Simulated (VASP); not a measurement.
# LiTbBr3 (P4mm) in VASP: further runs

The runs below take LiTbBr3 through single point, relaxation of cell and atoms, with PBE.

Everything below comes from runs of VASP 6.6.1. Logs are shortened: lines on timing, memory, paths and dates and some standing lists are left out, and cuts for length are marked.

### Step 1. The cell of the first run

It takes space group P4mm (No. 99, tetragonal). Conventional cell: a = 5.053 Å, b = 5.053 Å, c = 5.046 Å, α = 90.00°, β = 90.00°, γ = 90.00°. Li (site symmetry 4mm) has 6 Br at 2.52 to 2.53 Å within 3.3 Å. Within 4.6 Å of Tb (site symmetry 4mm) lie 12 Br at 3.53 to 3.61 Å and 8 Li at 4.34 to 4.41 Å. Br (site symmetry 2mm) has 2 Li at 2.53 Å within 3.3 Å. Within 3.3 Å of Br (site symmetry 4mm) lie 2 Li at 2.52 Å.

The cell was generated, and may not be a known phase.

### Step 2. Single point, PBE

INCAR

```
  ALGO = Normal
  EDIFF = 1E-6
  ENCUT = 750
  GGA = PE
  GGA_COMPAT = False
  ISIF = 2
  ISMEAR = 0
  LASPH = True
  LCHARG = True
  LELF = True
  LMAXMIX = 6
  LREAL = False
  LVHAR = True
  LWAVE = False
  NBANDS = 24
  NELM = 200
  PREC = Accurate
  SIGMA = 0.1
```

KPOINTS

```
k-points
0
Gamma
  4 4 4
```

POSCAR

```
LiTbBr3
1.0
    5.0531725700      0.0000000000      0.0000000000
    0.0000000000      5.0531725700      0.0000000000
    0.0000000000      0.0000000000      5.0457579600
Li Tb Br
1 1 3
Direct
    0.5000000000      0.5000000000      0.4850699900
    0.0000000000      0.0000000000      0.9967579800
    0.5000000000      0.0000000000      0.4853650000
    0.5000000000      0.5000000000      0.9850419800
    0.0000000000      0.5000000000      0.4853650000
```

Potentials or basis: VASP PAW PBE potentials, release 64 (Li_sv, Tb_3, Br), 4f in core.

Started as:

```
> cat potpaw_PBE.64/Li_sv/POTCAR potpaw_PBE.64/Tb_3/POTCAR potpaw_PBE.64/Br/POTCAR > POTCAR
> mpirun -np 1 vasp_std > vasp.out
```

OUTCAR:

```text
EDIFF = 1E-6
   ENCUT = 750
   GGA = PE
   ISIF = 2
   ISMEAR = 0
   LASPH = True
   LREAL = False
   NELM = 200
   PREC = Accurate

 ion  position               nearest neighbor table
   1  0.500  0.500  0.485-   4 2.52   4 2.52   5 2.53   3 2.53   3 2.53   5 2.53
   2  0.000  0.000  0.997-
   3  0.500  0.000  0.485-   1 2.53   1 2.53
   4  0.500  0.500  0.985-   1 2.52   1 2.52
   5  0.000  0.500  0.485-   1 2.53   1 2.53

  LATTYP: Found a simple tetragonal cell.
 ALAT       =     5.0531725700
 C/A-ratio  =     0.9985326822

  Lattice vectors:

 A1 = (   5.0531725700,   0.0000000000,   0.0000000000)
 A2 = (   0.0000000000,   5.0531725700,   0.0000000000)
 A3 = (   0.0000000000,   0.0000000000,   5.0457579600)

Analysis of symmetry for initial positions (statically):
=====================================================================
 Subroutine PRICEL returns:
 Original cell was already a primitive cell.

 Routine SETGRP: Setting up the symmetry group for a
 simple tetragonal supercell.

 Subroutine GETGRP returns: Found  8 space group operations
 (whereof  8 operations were pure point group operations)
 out of a pool of 16 trial point group operations.

The static configuration has the point symmetry C_4v.

Analysis of symmetry for dynamics (positions and initial velocities):
=====================================================================
 Subroutine PRICEL returns:
 Original cell was already a primitive cell.

 Routine SETGRP: Setting up the symmetry group for a
 simple tetragonal supercell.

 Subroutine GETGRP returns: Found  8 space group operations
 (whereof  8 operations were pure point group operations)
 out of a pool of 16 trial point group operations.

The dynamic configuration has the point symmetry C_4v.

 Subroutine INISYM returns: Found  8 space group operations
 (whereof  8 operations are pure point group operations),
 and found     1 'primitive' translations

----------------------------------------------------------------------------------------

                                     Primitive cell

  volume of cell :     128.8412

  direct lattice vectors                    reciprocal lattice vectors
[... 75 lines left out ...]
   NGXF,Y,Z  is equivalent  to a cutoff of  31.58, 31.58, 31.63 a.u.
 SYSTEM =  unknown system
   PREC   = accura    normal or accurate (medium, high low for compatibility)
   ISTART =      0    job   : 0-new  1-cont  2-samecut
   ICHARG =      2    charge: 1-file 2-atom 10-const
   ISPIN  =      1    spin polarized calculation?
   LNONCOLLINEAR =      F non collinear calculations
   LSORBIT =      F    spin-orbit coupling
   LASPH  =      T    aspherical Exc in radial PAW
   ENCUT  =  750.0 eV  55.12 Ry    7.42 a.u.  11.28 11.28 11.27*2*pi/ulx,y,z
   NELM   =    200;   NELMIN=  2; NELMDL= -5     # of ELM steps
   EDIFF  = 0.1E-05   stopping-criterion for ELM
   LREAL  =      F    real-space projection
[... 7 lines left out ...]
   TEBEG  =    0.0;   TEEND  =   0.0 temperature during run
   PSTRESS=    0.0 pullay stress
   NELECT =      33.0000    total number of electrons
   NUPDOWN=      -1.0000    fix difference up-down
   EMIN   =  10.00;   EMAX   =-10.00  energy-range for DOS
   EFERMI =   0.00;   METHOD = LEGACY
   ISMEAR =     0;   SIGMA  =   0.10  broadening in eV -4-tet -1-fermi 0-gaus
   EFERMI_NEDOS =   21; number of points for ismear=-14 and -15
   IALGO  =     38    algorithm
   IMIX   =      4    mixing-type and parameters
     AMIX     =   0.40;   BMIX     =  1.00
     AMIX_MAG =   1.60;   BMIX_MAG =  1.00
  volume/ion in A,a.u.               =      25.77       173.89
  Fermi-wavevector in a.u.,A,eV,Ry     =   1.039668  1.964687 14.706661  1.080909
  Thomas-Fermi vector in A             =   2.174208
   LORBIT       =      0    0 simple, 1 ext, 2 COOP (PROOUT), +10 PAW based schemes
   GGA     = PE    functional components
   LHFCALC =     F    Hartree Fock is set to
   AEXX    =    0.0000 exact exchange contribution
   IVDW    =     0    specifies the selected vdW correction
   LEPSILON=     F    determine dielectric tensor
   LRPA    =     F    only Hartree local field effects (RPA)
 non-spin polarized calculation
 Gauss-broadening in eV      SIGMA  =   0.10
  energy-cutoff  :      750.00
  volume of cell :      128.84
 maximum number of plane-waves:      6031
 NGX is ok and might be reduce to    48
   NGX = 23   NGY = 23   NGZ = 23

 number of electron      32.9999999 magnetization

 Free energy of the ion-electron system (eV)
  ---------------------------------------------------
  ext. energy  EPLUGINS =         0.00000000
  ---------------------------------------------------
  free energy    TOTEN  =       -16.74111564 eV

  energy without entropy =      -16.71593731  energy(sigma->0) =      -16.72852648

 E-fermi :   4.2926     XC(G=0):  -9.0227

 val. band max:        4.2480903364   @ k =   0.2500   0.0000   0.2500
 cond. band min:       4.3223955660   @ k =   0.0000   0.0000   0.0000
 fundamental gap:      0.0743052296
 Fermi energy:         4.2925704851

 k-point     1 :       0.0000    0.0000    0.0000
  band No.  band energies     occupation
      1     -42.6318      2.00000
      2     -21.3638      2.00000
      3     -21.3638      2.00000
      4     -21.3592      2.00000
      5     -12.6956      2.00000
      6     -11.6999      2.00000
[... 475 lines left out ...]
     23       8.6402      0.00000
     24       8.6461      0.00000

------------------------ aborting loop because EDIFF is reached ----------------------------------------

  FORCE on cell =-STRESS in cart. coord.  units (eV):
  Direction    XX          YY          ZZ          XY          YZ          ZX
  --------------------------------------------------------------------------------------
  -------------------------------------------------------------------------------------
  Total       -1.0975871     -1.0975871     -1.0757205      0.0000000      0.0000000      0.0000000
  in kB      -13.6488130    -13.6488130    -13.3768955      0.0000000      0.0000000      0.0000000
  external PRESSURE =     -13.5581738 kB  Pullay stress =       0.0000000 kB

 VOLUME and BASIS-vectors are now :
 -----------------------------------------------------------------------------
  energy-cutoff  :      750.00
  volume of cell :      128.84
      direct lattice vectors                 reciprocal lattice vectors
     5.053172570  0.000000000  0.000000000     0.197895478  0.000000000  0.000000000
     0.000000000  5.053172570  0.000000000     0.000000000  0.197895478  0.000000000
     0.000000000  0.000000000  5.045757960     0.000000000  0.000000000  0.198186280

 POSITION                                       TOTAL-FORCE (eV/Angst)
 -----------------------------------------------------------------------------------
      2.52659      2.52659      2.44755         0.000000      0.000000      0.003161
      0.00000      0.00000      5.02940         0.000000     -0.000000      0.156625
      2.52659      0.00000      2.44903         0.000000     -0.000000     -0.083484
      2.52659      2.52659      4.97028         0.000000     -0.000000      0.007184
      0.00000      2.52659      2.44903         0.000000     -0.000000     -0.083484
 -----------------------------------------------------------------------------------
    total drift:                                0.000000     -0.000000     -0.000038

  FREE ENERGIE OF THE ION-ELECTRON SYSTEM (eV)
  ---------------------------------------------------
  free  energy   TOTEN  =       -16.7411156418 eV

  energy  without entropy=      -16.7159373126  energy(sigma->0) =      -16.72852648
```

It took 72 s on 1 thread of Intel Xeon Platinum 8559C (Emerald Rapids), shared host; peak memory 0.38 GiB.

What came out:

```yaml
Free_energy: -16.7411 eV
Pressure: -1.4 GPa
Largest_force: 0.157 eV/Å
Band_gap_on_the_k_mesh: zero (an odd number of electrons rules out a gap without spin polarisation)
```

Forces on the atoms (eV/Å):
```
Li   0.000  0.000  0.003
Tb   0.000  0.000  0.157
Br   0.000  0.000 -0.083
Br   0.000  0.000  0.007
Br   0.000  0.000 -0.083
```

Caveat: spin-orbit coupling is left out, which moves the levels of the heavy elements; the 4f electrons are frozen in the core, so they carry no moment and show no levels; an odd number of electrons without spin polarisation forces a metal; a magnetic or distorted state may lie lower; the run has no spin polarisation.

### Step 3. Relaxation of cell and atoms, PBE

INCAR

```
SYSTEM = LiTbBr3
PREC     = Accurate       ! precision mode
ENCUT    = 750            ! plane-wave cutoff, eV
EDIFF    = 1E-7           ! SCF threshold, eV
ISMEAR   = 0              ! smearing method
SIGMA    = 0.1            ! smearing width, eV
LREAL    = .FALSE.        ! projectors in reciprocal space
LASPH    = .TRUE.         ! aspherical terms in the spheres
NELM     = 200            ! most SCF steps
ALGO     = Normal         ! electronic algorithm
ISIF     = 3              ! what is computed and relaxed
LWAVE    = .FALSE.        ! write WAVECAR
LCHARG   = .FALSE.        ! write CHGCAR
GGA      = PE             ! functional
IBRION   = 2              ! ionic algorithm
NSW      = 100            ! ionic steps
EDIFFG   = -0.01          ! ionic threshold
GGA_COMPAT= .FALSE.      
NELMIN   = 4            
LMAXMIX  = 6              ! l up to which the mixer works
```

KPOINTS

```
regular mesh
0
G
  8 8 8
  0 0 0
```

POSCAR is that of step 2.

Potentials or basis: VASP PAW PBE potentials, release 64 (Li_sv, Tb_3, Br), 4f in core.

Started as:

```
> cat potpaw_PBE.64/Li_sv/POTCAR potpaw_PBE.64/Tb_3/POTCAR potpaw_PBE.64/Br/POTCAR > POTCAR
> mpirun -np 1 vasp_std > vasp.out
```

Wall time 82 min (1 thread of Intel Xeon Platinum 8559C (Emerald Rapids), shared host); peak memory 0.62 GiB.

Results (log left out):

| Property | Result |
| --- | --- |
| Free energy | -17.6551 eV |
| Relaxed volume | 28.90 Å³/atom |
| Relaxed cell | a = 5.161 Å, b = 5.161 Å, c = 5.426 Å, α = 90.00°, β = 90.00°, γ = 90.00° |
| Space group after relaxing (to 0.1 Å) | P4mm (No. 99) |
| Energy gained by relaxing | 178.1 meV/atom |
| Ionic steps | 41 |
| Pressure after relaxing | 0.0 GPa |
| Largest force after relaxing | 0.008 eV/Å |
| Band gap on the k mesh | zero (an odd number of electrons rules out a gap without spin polarisation) |

Forces on the atoms (eV/Å):
```
Li   0.000  0.000  0.006
Tb   0.000  0.000 -0.004
Br   0.000  0.000 -0.005
Br   0.000  0.000  0.008
Br   0.000  0.000 -0.005
```

Step by step:
| step | energy change (eV) | largest force (eV/Å) | pressure (GPa) | volume (Å³) |
| --- | --- | --- | --- | --- |
| 1 | 0.0000 | 0.1403 | -1.45 | 128.84 |
| 3 | -0.0301 | 0.1676 | 0.05 | 122.74 |
| 5 | -0.0419 | 0.2892 | 0.11 | 122.63 |
| 7 | -0.1583 | 0.7252 | 0.62 | 122.11 |
| 9 | -0.2178 | 1.5152 | 9.21 | 120.04 |
| 11 | -0.5147 | 0.7055 | 5.79 | 120.57 |
| 13 | -0.5388 | 0.6379 | 4.69 | 120.78 |
| 15 | -0.5394 | 0.6402 | 4.73 | 120.79 |
| 17 | -0.5411 | 0.6499 | 4.88 | 120.85 |
| 19 | -0.5416 | 0.6572 | 5.01 | 120.89 |
| 21 | -0.5477 | 0.6522 | 4.94 | 121.08 |
| 23 | -0.5742 | 0.6297 | 4.67 | 121.94 |
| 25 | -0.6677 | 0.5453 | 3.64 | 125.41 |
| 27 | -0.8624 | 0.2842 | 0.53 | 139.95 |
| 29 | -0.8733 | 0.2264 | -0.20 | 144.77 |
| 31 | -0.8805 | 0.1655 | -0.06 | 144.59 |
| 33 | -0.8868 | 0.1032 | 0.25 | 144.20 |
| 35 | -0.8892 | 0.0364 | -0.09 | 145.62 |
| 37 | -0.8903 | 0.0398 | 0.02 | 144.77 |
| 39 | -0.8904 | 0.0149 | -0.04 | 144.77 |
| 41 | -0.8905 | 0.0078 | -0.01 | 144.50 |

Final structure:
```yaml
crystal:
  lattice:
    - [5.16050, 0.00000, 0.00000]
    - [0.00000, 5.16050, 0.00000]
    - [0.00000, 0.00000, 5.42611]
  atoms:
    - { symbol: Li, position: [0.50000, 0.50000, 0.48757] }
    - { symbol: Tb, position: [0.00000, 0.00000, 0.17309] }
    - { symbol: Br, position: [0.50000, 0.00000, 0.41536] }
    - { symbol: Br, position: [0.50000, 0.50000, 0.94622] }
    - { symbol: Br, position: [0.00000, 0.50000, 0.41536] }
```

Levels at points of the mesh, in eV from the Fermi level:
| k point | band 13 | band 14 | band 15 | band 16 | band 17 | band 18 | band 19 | band 20 |
| --- | --- | --- | --- | --- | --- | --- | --- | --- |
| (0.00, 0.00, 0.00) | -4.86 | -3.68 | -3.62 | -3.62 | -0.85 | -0.14 | 1.17 | 1.47 |
| (0.50, 0.00, 0.00) | -5.45 | -4.21 | -3.81 | -3.61 | -0.27 | 0.21 | 0.87 | 1.44 |
| (0.50, 0.50, 0.00) | -4.64 | -4.34 | -4.34 | -4.07 | -0.23 | 0.70 | 0.70 | 1.05 |
| (0.00, 0.00, 0.50) | -4.72 | -4.53 | -4.07 | -4.07 | -0.07 | 0.47 | 1.93 | 2.02 |
| (0.50, 0.00, 0.50) | -5.13 | -4.10 | -3.70 | -3.40 | 0.43 | 0.60 | 1.06 | 1.19 |
| (0.50, 0.50, 0.50) | -4.06 | -3.59 | -3.39 | -3.39 | 0.07 | 0.64 | 0.64 | 0.68 |

Caveat: spin-orbit coupling is left out, which moves the levels of the heavy elements; the 4f electrons are frozen in the core, so they carry no moment and show no levels; an odd number of electrons without spin polarisation forces a metal; a magnetic or distorted state may lie lower; the run has no spin polarisation.

The gap in the log of VASP goes by the Fermi energy; the results here count the filled bands.